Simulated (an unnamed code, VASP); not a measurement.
# Two plane-wave programs on Ba2TeS

```xyz
4
Lattice="4.7958 0.0000 0.0000 0.0000 4.7958 0.0000 0.0000 0.0000 6.7889" Properties=species:S:1:pos:R:3 pbc="T T T"
S     0.0000    0.0000    0.0000
Ba    0.0000    0.0000    3.3945
Ba    2.3979    2.3979    0.0000
Te    2.3979    2.3979    3.3945
```

Alike in both runs: task single point; functional PBE; k mesh 4 × 4 × 4; no spin polarisation.

```csv
,VASP,unnamed code
version,VASP 6.6.1,unnamed code
potentials or method,"VASP PAW PBE potentials, release 64 (S, Ba_sv, Te)","plane waves, PAW"
plane-wave cutoff (eV),520,420
occupations,"gaussian, width 0.01 eV",fixed
valence electrons in the cell,32,42
```

|  | VASP | unnamed code | unnamed code less VASP |
| --- | --- | --- | --- |
| gap on the k mesh at the Fermi level (eV) | 1.70 | 1.79 | +0.090 |
| pressure (GPa) | 0.4 | 0.0 | -0.39 |

VASP's potentials hold 32 valence electrons a cell and the unnamed code's 42, so a difference there can come from the potentials and not from the codes.

Spin-orbit coupling is off throughout.

Cost of the runs:

- unnamed code: 4.4 s of wall time on 2 threads of an Arm Neoverse N1, started by `dft run input.yaml --threads 2 --pin off --max-ram 2764MiB --backend cpu --events-out ev --progress --plain --runs-dir out`.

Each time is that of a single run on a host shared with other jobs, which can slow it. A run may also have computed things that aren't shown. The unnamed code was a development build.
